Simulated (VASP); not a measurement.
# TlOH in VASP: a series of runs

TlOH is run at these levels: PBE; tasks: single point.

Everything below comes from runs of VASP 6.6.1. Logs are shortened: lines on timing, memory, paths and dates and some standing lists are left out, and cuts for length are marked.

## Step 1: The cell of the first run

The cell holds a molecule in a box, 3 atoms: a = 9.730 Å, b = 9.000 Å, c = 11.740 Å, α = 90.00°, β = 90.00°, γ = 90.00°.

## Step 2: Single point, PBE

Input file INCAR:

```
  ALGO = Normal
  EDIFF = 1E-6
  ENCUT = 520
  GGA = PE
  ISIF = 2
  ISMEAR = 0
  LASPH = True
  LCHARG = False
  LREAL = False
  LWAVE = False
  NBANDS = 17
  NELM = 100
  PREC = Accurate
  SIGMA = 0.01
```

Input file KPOINTS:

```
k-points
0
Gamma
  1 1 1
```

Input file POSCAR:

```
TlHO
1.0
    9.7300000000      0.0000000000      0.0000000000
    0.0000000000      9.0000000000      0.0000000000
    0.0000000000      0.0000000000     11.7400000000
Tl O H
1 1 1
Direct
    0.4971120200      0.5000000000      0.3833049400
    0.4624871500      0.5000000000      0.5628458300
    0.5371212700      0.5000000000      0.6168543400
```

Potentials or basis: VASP PAW PBE potentials, release 64 (Tl_d, O, H).

On the command line:

```console
cat potpaw_PBE.64/Tl_d/POTCAR potpaw_PBE.64/O/POTCAR potpaw_PBE.64/H/POTCAR > POTCAR
mpirun -np 1 vasp_gam > vasp.out
```

OUTCAR:

```text
EDIFF = 1E-6
   ENCUT = 520
   GGA = PE
   ISIF = 2
   ISMEAR = 0
   LASPH = True
   LREAL = False
   NELM = 100
   PREC = Accurate

 ion  position               nearest neighbor table
   1  0.497  0.500  0.383-   2 2.13
   2  0.462  0.500  0.563-   3 0.96   1 2.13
   3  0.537  0.500  0.617-   2 0.96

  LATTYP: Found a simple orthorhombic cell.
 ALAT       =     9.0000000000
 B/A-ratio  =     1.0811111111
 C/A-ratio  =     1.3044444444

  Lattice vectors:

 A1 = (   0.0000000000,  -9.0000000000,   0.0000000000)
 A2 = (   9.7300000000,   0.0000000000,   0.0000000000)
 A3 = (   0.0000000000,   0.0000000000,  11.7400000000)

Analysis of symmetry for initial positions (statically):
=====================================================================
 Subroutine PRICEL returns:
 Original cell was already a primitive cell.

 Routine SETGRP: Setting up the symmetry group for a
 simple orthorhombic supercell.

 Subroutine GETGRP returns: Found  2 space group operations
 (whereof  2 operations were pure point group operations)
 out of a pool of  8 trial point group operations.

The static configuration has the point symmetry C_1h.

Analysis of symmetry for dynamics (positions and initial velocities):
=====================================================================
 Subroutine PRICEL returns:
 Original cell was already a primitive cell.

 Routine SETGRP: Setting up the symmetry group for a
 simple orthorhombic supercell.

 Subroutine GETGRP returns: Found  2 space group operations
 (whereof  2 operations were pure point group operations)
 out of a pool of  8 trial point group operations.

The dynamic configuration has the point symmetry C_1h.

 Subroutine INISYM returns: Found  2 space group operations
 (whereof  2 operations are pure point group operations),
 and found     1 'primitive' translations

----------------------------------------------------------------------------------------

                                     Primitive cell

  volume of cell :    1028.0718

  direct lattice vectors                    reciprocal lattice vectors
     9.730000000  0.000000000  0.000000000     0.102774923  0.000000000  0.000000000
     0.000000000  9.000000000  0.000000000     0.000000000  0.111111111  0.000000000
     0.000000000  0.000000000 11.740000000     0.000000000  0.000000000  0.085178876

  length of vectors
     9.730000000  9.000000000 11.740000000     0.102774923  0.111111111  0.085178876

  position of ions in fractional coordinates (direct lattice)
     0.497112020  0.500000000  0.383304940
     0.462487150  0.500000000  0.562845830
     0.537121270  0.500000000  0.616854340

  ion indices of the primitive-cell ions
   primitive index   ion index
                 1           1
                 2           2
                 3           3

----------------------------------------------------------------------------------------

 KPOINTS: k-points

Automatic generation of k-mesh.
 Grid dimensions read from file:
 generate k-points for:    1    1    1

 Generating k-lattice:

  Cartesian coordinates                     Fractional coordinates (reciprocal lattice)
     0.102774923  0.000000000  0.000000000     1.000000000  0.000000000  0.000000000
     0.000000000  0.111111111  0.000000000     0.000000000  1.000000000  0.000000000
     0.000000000  0.000000000  0.085178876     0.000000000  0.000000000  1.000000000

  Length of vectors
     0.102774923  0.111111111  0.085178876

  Shift w.r.t. Gamma in fractional coordinates (k-lattice)
     0.000000000  0.000000000  0.000000000

 Subroutine IBZKPT returns following result:
 ===========================================

 Found      1 irreducible k-points:

 Following reciprocal coordinates:
            Coordinates               Weight
  0.000000  0.000000  0.000000      1.000000
   k-points           NKPTS =      1   k-points in BZ     NKDIM =      1   number of bands    NBANDS=     17
   number of dos      NEDOS =    301   number of ions     NIONS =      3
   total plane-waves  NPLWV = 453600
   dimension x,y,z NGX =    72 NGY =   70 NGZ =   90
   dimension x,y,z NGXF=   144 NGYF=  140 NGZF=  180
   ions per type =               1   1   1
   NGX,Y,Z   is equivalent  to a cutoff of  12.30, 12.93, 12.74 a.u.
   NGXF,Y,Z  is equivalent  to a cutoff of  24.60, 25.86, 25.49 a.u.
 SYSTEM =  unknown system
   PREC   = accura    normal or accurate (medium, high low for compatibility)
   ISTART =      0    job   : 0-new  1-cont  2-samecut
   ICHARG =      2    charge: 1-file 2-atom 10-const
   ISPIN  =      1    spin polarized calculation?
   LNONCOLLINEAR =      F non collinear calculations
   LSORBIT =      F    spin-orbit coupling
   LASPH  =      T    aspherical Exc in radial PAW
   ENCUT  =  520.0 eV  38.22 Ry    6.18 a.u.  18.09 16.73 21.83*2*pi/ulx,y,z
   NELM   =    100;   NELMIN=  2; NELMDL= -5     # of ELM steps
   EDIFF  = 0.1E-05   stopping-criterion for ELM
   LREAL  =      F    real-space projection
   EDIFFG = 0.1E-04   stopping-criterion for IOM
   NSW    =      0    number of steps for IOM
   IBRION =     -1    ionic relax: 0-MD 1-quasi-New 2-CG
   NFREE  =      0    steps in history (QN), initial steepest desc. (CG)
   ISIF   =      2    stress and relaxation
   ISYM   =      2    0-nonsym 1-usesym 2-fastsym
   POTIM  = 0.5000    time-step for ionic-motion
   TEBEG  =    0.0;   TEEND  =   0.0 temperature during run
   PSTRESS=    0.0 pullay stress
   NELECT =      20.0000    total number of electrons
   NUPDOWN=      -1.0000    fix difference up-down
   EMIN   =  10.00;   EMAX   =-10.00  energy-range for DOS
   EFERMI =   0.00;   METHOD = LEGACY
   ISMEAR =     0;   SIGMA  =   0.01  broadening in eV -4-tet -1-fermi 0-gaus
   EFERMI_NEDOS =   21; number of points for ismear=-14 and -15
   IALGO  =     38    algorithm
   IMIX   =      4    mixing-type and parameters
     AMIX     =   0.40;   BMIX     =  1.00
     AMIX_MAG =   1.60;   BMIX_MAG =  1.00
  volume/ion in A,a.u.               =     342.69      2312.59
  Fermi-wavevector in a.u.,A,eV,Ry     =   0.440295  0.832037  2.637620  0.193860
  Thomas-Fermi vector in A             =   1.414900
   LORBIT       =      0    0 simple, 1 ext, 2 COOP (PROOUT), +10 PAW based schemes
   GGA     = PE    functional components
   LHFCALC =     F    Hartree Fock is set to
   AEXX    =    0.0000 exact exchange contribution
   IVDW    =     0    specifies the selected vdW correction
   LEPSILON=     F    determine dielectric tensor
   LRPA    =     F    only Hartree local field effects (RPA)
 non-spin polarized calculation
 Gauss-broadening in eV      SIGMA  =   0.01
  energy-cutoff  :      520.00
  volume of cell :     1028.07
 maximum number of plane-waves:     13832
   NGX = 37   NGY = 33   NGZ = 43

 number of electron      20.0000004 magnetization

 Free energy of the ion-electron system (eV)
  ---------------------------------------------------
  ext. energy  EPLUGINS =         0.00000000
  ---------------------------------------------------
  free energy    TOTEN  =       -12.03033176 eV

  energy without entropy =      -12.03033176  energy(sigma->0) =      -12.03033176

 E-fermi :  -5.1572     XC(G=0):  -1.1110

 val. band max:       -5.2637913422   @ k =   0.0000   0.0000   0.0000
 cond. band min:      -1.6702821549   @ k =   0.0000   0.0000   0.0000
 fundamental gap:      3.5935091874
 Fermi energy:        -5.1572404384

 k-point     1 :       0.0000    0.0000    0.0000
  band No.  band energies     occupation
      1     -22.1842      2.00000
      2     -15.0986      2.00000
      3     -15.0976      2.00000
      4     -14.9294      2.00000
      5     -14.8336      2.00000
      6     -14.8134      2.00000
      7     -10.3331      2.00000
      8      -7.9273      2.00000
      9      -5.4603      2.00000
     10      -5.2638      2.00000
     11      -1.6703      0.00000
     12      -1.4845      0.00000
     13      -0.2957      0.00000
     14      -0.1355      0.00000
     15       0.8366      0.00000
     16       1.1768      0.00000
     17       1.5550      0.00000

------------------------ aborting loop because EDIFF is reached ----------------------------------------

  FORCE on cell =-STRESS in cart. coord.  units (eV):
  Direction    XX          YY          ZZ          XY          YZ          ZX
  --------------------------------------------------------------------------------------
  -------------------------------------------------------------------------------------
  Total        0.1902944     -0.0382769      0.8678972      0.0000000      0.0000000      0.0829929
  in kB        0.2965603     -0.0596518      1.3525565      0.0000000      0.0000000      0.1293386
  external PRESSURE =       0.5298217 kB  Pullay stress =       0.0000000 kB

 VOLUME and BASIS-vectors are now :
 -----------------------------------------------------------------------------
  energy-cutoff  :      520.00
  volume of cell :     1028.07
      direct lattice vectors                 reciprocal lattice vectors
     9.730000000  0.000000000  0.000000000     0.102774923  0.000000000  0.000000000
     0.000000000  9.000000000  0.000000000     0.000000000  0.111111111  0.000000000
     0.000000000  0.000000000 11.740000000     0.000000000  0.000000000  0.085178876

 POSITION                                       TOTAL-FORCE (eV/Angst)
 -----------------------------------------------------------------------------------
      4.83690      4.50000      4.50000         0.057169      0.000000     -0.361256
      4.50000      4.50000      6.60781        -0.378020      0.000000      0.066477
      5.22619      4.50000      7.24187         0.320851      0.000000      0.294780
 -----------------------------------------------------------------------------------
    total drift:                               -0.000367     -0.000000      0.000133

  FREE ENERGIE OF THE ION-ELECTRON SYSTEM (eV)
  ---------------------------------------------------
  free  energy   TOTEN  =       -12.0303317596 eV

  energy  without entropy=      -12.0303317596  energy(sigma->0) =      -12.03033176
```

Wall time 34 s (1 thread of AMD EPYC 9R45 (Zen 5), shared host); peak memory 0.84 GiB.

What came out:

| Quantity | Value |
| --- | --- |
| Free energy | -12.0303 eV |
| Largest force | 0.436 eV/Å |
| Gap between the frontier levels | 3.59 eV |

Forces on the atoms (eV/Å):
```
Tl   0.057  0.000 -0.361
O   -0.378  0.000  0.066
H    0.321  0.000  0.295
```

Levels at points of the mesh, in eV from the valence-band top:
| k point | band 6 | band 7 | band 8 | band 9 | band 10 | band 11 | band 12 | band 13 | band 14 | band 15 |
| --- | --- | --- | --- | --- | --- | --- | --- | --- | --- | --- |
| (0.00, 0.00, 0.00) | -9.55 | -5.07 | -2.66 | -0.20 | 0.00 | 3.59 | 3.78 | 4.97 | 5.13 | 6.10 |

Caveat: spin-orbit coupling is left out, which moves the levels of the heavy elements.

## Step 3: Single point, PBE, non-collinear spin, zero start, spin-orbit coupling

Input file INCAR:

```
  ALGO = Normal
  EDIFF = 1E-7
  ENCUT = 520
  GGA = PE
  GGA_COMPAT = F
  ISIF = 2
  ISMEAR = 0
  LASPH = T
  LCHARG = F
  LORBIT = 11
  LORBMOM = T
  LREAL = F
  LSORBIT = T
  LWAVE = F
  MAGMOM = 0 0 0 0 0 0 0 0 0
  NBANDS = 33
  NELM = 150
  PREC = Accurate
  SIGMA = 0.01
```

KPOINTS is that of step 2.

POSCAR is that of step 2.

Potentials or basis: VASP PAW PBE potentials, release 64 (Tl_d, O, H).

On the command line:

```console
cat potpaw_PBE.64/Tl_d/POTCAR potpaw_PBE.64/O/POTCAR potpaw_PBE.64/H/POTCAR > POTCAR
mpirun -np 1 vasp_ncl > vasp.out
```

OUTCAR:

```text
EDIFF = 1E-7
   ENCUT = 520
   GGA = PE
   ISIF = 2
   ISMEAR = 0
   LASPH = T
   LORBIT = 11
   LREAL = F
   LSORBIT = T
   NELM = 150
   PREC = Accurate

 ion  position               nearest neighbor table
   1  0.497  0.500  0.383-   2 2.13
   2  0.462  0.500  0.563-   3 0.96   1 2.13
   3  0.537  0.500  0.617-   2 0.96

  LATTYP: Found a simple orthorhombic cell.
 ALAT       =     9.0000000000
 B/A-ratio  =     1.0811111111
 C/A-ratio  =     1.3044444444

  Lattice vectors:

 A1 = (   0.0000000000,  -9.0000000000,   0.0000000000)
 A2 = (   9.7300000000,   0.0000000000,   0.0000000000)
 A3 = (   0.0000000000,   0.0000000000,  11.7400000000)

Analysis of symmetry for initial positions (statically):
=====================================================================
 Subroutine PRICEL returns:
 Original cell was already a primitive cell.

[... 279 lines left out ...]
 l=   2
     0.0000000    -0.0097052     0.0000000    -0.0097166    -0.0390744
    -0.0097052     0.0000000    -0.0285125    -0.0096054    -0.0097103
     0.0000000    -0.0285125     0.0000000    -0.0289918     0.0000000
    -0.0097166    -0.0096054    -0.0289918     0.0000000    -0.0097201
    -0.0390744    -0.0097103     0.0000000    -0.0097201     0.0000000
 l=   3
     0.0000000     0.0000000     0.0000000     0.0000000     0.0000000     0.0000000     0.0000000
     0.0000000     0.0000000     0.0000000     0.0000000     0.0000000     0.0000000     0.0000000
     0.0000000     0.0000000     0.0000000     0.0000000     0.0000000     0.0000000     0.0000000
     0.0000000     0.0000000     0.0000000     0.0000000     0.0000000     0.0000000     0.0000000
[... 29 lines left out ...]
 l=   2
     0.0000000     0.0000000     0.0000000     0.0000000     0.0000000
     0.0000000     0.0000000     0.0000000     0.0000000     0.0000000
     0.0000000     0.0000000     0.0000000     0.0000000     0.0000000
     0.0000000     0.0000000     0.0000000     0.0000000     0.0000000
     0.0000000     0.0000000     0.0000000     0.0000000     0.0000000
 l=   3
     0.0000000     0.0000000     0.0000000     0.0000000     0.0000000     0.0000000     0.0000000
     0.0000000     0.0000000     0.0000000     0.0000000     0.0000000     0.0000000     0.0000000
     0.0000000     0.0000000     0.0000000     0.0000000     0.0000000     0.0000000     0.0000000
     0.0000000     0.0000000     0.0000000     0.0000000     0.0000000     0.0000000     0.0000000
     0.0000000     0.0000000     0.0000000     0.0000000     0.0000000     0.0000000     0.0000000
     0.0000000     0.0000000     0.0000000     0.0000000     0.0000000     0.0000000     0.0000000
     0.0000000     0.0000000     0.0000000     0.0000000     0.0000000     0.0000000     0.0000000

 total charge

# of ion       s       p       d       tot
------------------------------------------
    1        1.230   0.269   9.683  11.182
    2        1.567   3.488   0.000   5.055
    3        0.634   0.128   0.000   0.762
--------------------------------------------------
tot          3.431   3.885   9.683  16.999

 magnetization (x)

# of ion       s       p       d       tot
------------------------------------------
    1        0.000   0.000   0.000   0.000
    2        0.000   0.000   0.000   0.000
    3        0.000   0.000   0.000   0.000
--------------------------------------------------
tot          0.000   0.000   0.000   0.000

 magnetization (y)

# of ion       s       p       d       tot
------------------------------------------
    1       -0.000   0.000  -0.000   0.000
    2       -0.000  -0.000   0.000  -0.000
    3        0.000  -0.000   0.000   0.000
--------------------------------------------------
tot         -0.000  -0.000  -0.000  -0.000

 magnetization (z)

# of ion       s       p       d       tot
------------------------------------------
    1        0.000   0.000   0.000   0.000
    2        0.000   0.000   0.000   0.000
    3        0.000   0.000   0.000   0.000
--------------------------------------------------
tot          0.000   0.000   0.000   0.000
```

OSZICAR:

```text
N       E                     dE             d eps       ncg     rms          rms(c)
DAV:   1     0.167515757061E+03    0.16752E+03   -0.53621E+03    82   0.708E+02
DAV:   2     0.283238241119E+02   -0.13919E+03   -0.13259E+03   107   0.155E+02
[... 22 lines left out ...]
DAV:  25    -0.122630339336E+02   -0.19637E-05   -0.24160E-07    60   0.164E-03    0.479E-04
DAV:  26    -0.122630346389E+02   -0.70537E-06   -0.45227E-08    50   0.862E-04    0.270E-04
DAV:  27    -0.122630353062E+02   -0.66725E-06   -0.30947E-08    52   0.503E-04    0.184E-04
DAV:  28    -0.122630357314E+02   -0.42521E-06   -0.21526E-08    52   0.365E-04    0.990E-05
DAV:  29    -0.122630359368E+02   -0.20537E-06   -0.83072E-09    52   0.323E-04    0.313E-05
DAV:  30    -0.122630360359E+02   -0.99177E-07   -0.32853E-09    52   0.210E-04
   1 F= -.12263036E+02 E0= -.12263036E+02  d E =-.131217E-15  mag=    -0.0000    -0.0000    -0.0000
```

stdout:

```text
POSCAR found type information on POSCAR TlO H
 POSCAR found :  3 types and       3 ions
 scaLAPACK will be used
 LDA part: xc-table for (Slater+PW92), standard interpolation
 POSCAR, INCAR and KPOINTS ok, starting setup
 FFT: planning ... GRIDC
 FFT: planning ... GRID_SOFT
 FFT: planning ... GRID
 WAVECAR not read
 entering main loop
```

It took 4.3 min on 1 thread of AMD EPYC 9R45 (Zen 5), shared host; peak memory 2.4 GiB.

What came out:

```
Free energy                                           : -12.2630 eV
Largest force                                         : 0.447 eV/Å
Net moment                                            : 0.00 μB per cell
Valence electrons inside the program's atomic spheres : Tl 11.18; O 5.05; H 0.76
```

Forces in eV/Å, atoms in the order of the input:
```
Tl   0.059  0.000 -0.270
O   -0.412  0.000 -0.004
H    0.353  0.000  0.275
```

Moments on the atoms (μB; x, y, z):
```
Tl  0.00 0.00 0.00
O   0.00 0.00 0.00
H   0.00 0.00 0.00
```
